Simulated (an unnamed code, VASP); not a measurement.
## SiO2: VASP beside the unnamed code

Contents of INCAR:

```
ALGO     = Normal         # electronic algorithm
EDIFF    = 1E-6           # SCF threshold, eV
ENCUT    = 520            # plane-wave cutoff, eV
ISIF     = 2              # what is computed and relaxed
ISMEAR   = 0              # smearing method
LASPH    = T              # aspherical terms in the spheres
LCHARG   = F              # write CHGCAR
LREAL    = F              # projectors in reciprocal space
LWAVE    = F              # write WAVECAR
NBANDS   = 44             # bands
NELM     = 60             # most SCF steps
PREC     = Accurate       # precision mode
SIGMA    = 0.02           # smearing width, eV
```

Contents of KPOINTS:

```
k-points
0
Gamma
  6 6 6
```

Contents of POSCAR:

```
SiO2
1.0
   -2.7095917592      4.7468673898      4.4810596902
    2.7095917592     -4.7468673898      4.4810596902
    2.4690888434      4.6153225710     -4.4810596902
Si O
4 8
Direct
    0.9240145392      0.8241939052      0.0612678687
    0.7370739635      0.1372533295      0.5612678687
    0.0759854608      0.1758060948      0.9387321313
    0.2629260365      0.8627466705      0.4387321313
    0.1228695846      0.8728695846      0.2500000000
    0.8771304154      0.1271304154      0.7500000000
    0.8007418249      0.4749105638      0.7448795395
    0.2300310243      0.0558622854      0.7551204605
    0.1992581751      0.5250894362      0.2551204605
    0.7699689757     -0.0558622854      0.2448795395
    0.0000000000      0.0000000000      0.0000000000
    0.5000000000      0.0000000000      0.5000000000
```

Input for the unnamed code:

```yaml
crystal:
  lattice:
    - [-2.7095917592, 4.7468673898, 4.4810596902]
    - [2.7095917592, -4.7468673898, 4.4810596902]
    - [2.4690888434, 4.615322571, -4.4810596902]
  atoms:
    - { symbol: Si, position: [0.9240145392, 0.8241939052, 0.0612678687] }
    - { symbol: Si, position: [0.7370739635, 0.1372533295, 0.5612678687] }
    - { symbol: Si, position: [0.0759854608, 0.1758060948, 0.9387321313] }
    - { symbol: Si, position: [0.2629260365, 0.8627466705, 0.4387321313] }
    - { symbol: O, position: [0.1228695846, 0.8728695846, 0.25] }
    - { symbol: O, position: [0.8771304154, 0.1271304154, 0.75] }
    - { symbol: O, position: [0.8007418249, 0.4749105638, 0.7448795395] }
    - { symbol: O, position: [0.2300310243, 0.0558622854, 0.7551204605] }
    - { symbol: O, position: [0.1992581751, 0.5250894362, 0.2551204605] }
    - { symbol: O, position: [0.7699689757, -0.0558622854, 0.2448795395] }
    - { symbol: O, position: [0.0, 0.0, 0.0] }
    - { symbol: O, position: [0.5, 0.0, 0.5] }
basis:
  ecutwfc: 420
kpoints:
  mp_grid: { grid: [6, 6, 6] }
  band_path: { path: [VBM, CBM], npoints: 2 }
hamiltonian:
  xc: lda
scf:
  occupations: { method: gaussian, width: 0.02 }
output:
  forces: true
  stress: true
  eigenvalues: true
checkpoint:
  read: start.run
  write: ck
  compress: false
  write_wavefunctions: false
  write_every: 100000
```

Alike in both runs: task single point; functional LDA; k mesh 6 × 6 × 6; occupations gaussian, width 0.02 eV; no spin polarisation.

|  | VASP | unnamed code |
| --- | --- | --- |
| version | VASP 6.6.1 | unnamed code |
| potentials or method | VASP PAW LDA potentials, release 64 (Si, O) | scalar-relativistic, plane waves, PAW |
| plane-wave cutoff (eV) | 520 | 420 |
| valence electrons in the cell | 64 | 64 |

```tsv
	VASP	unnamed code	unnamed code less VASP
gap on the k mesh at the Fermi level (eV)	5.45	5.46	+0.005
least direct gap on the mesh (eV)	5.45	5.46	+0.005
pressure (GPa)	-0.2	-0.7	-0.43
traceless stress, the component that is largest in VASP (GPa)	-0.82	-0.80	+0.012
rms of the force components (eV/Å)	0.018	0.001	-0.0165
```

LDA's correlation is that of Perdew and Zunger in VASP and of Perdew and Wang (1992) in the unnamed code. Atom by atom the forces differ by 0.019 eV/Å (rms over components).

Time and hardware:

- unnamed code: 48 s of wall time on 2 threads of an Arm Neoverse V2, started by `dft run input.yaml --threads 2 --pin off --max-ram 5120MiB --backend cpu --events-out ev --progress --plain --runs-dir out`.

Each time is that of a single run on a shared host, so it is rough. A time includes anything else that the run computed. The unnamed code was a development build.
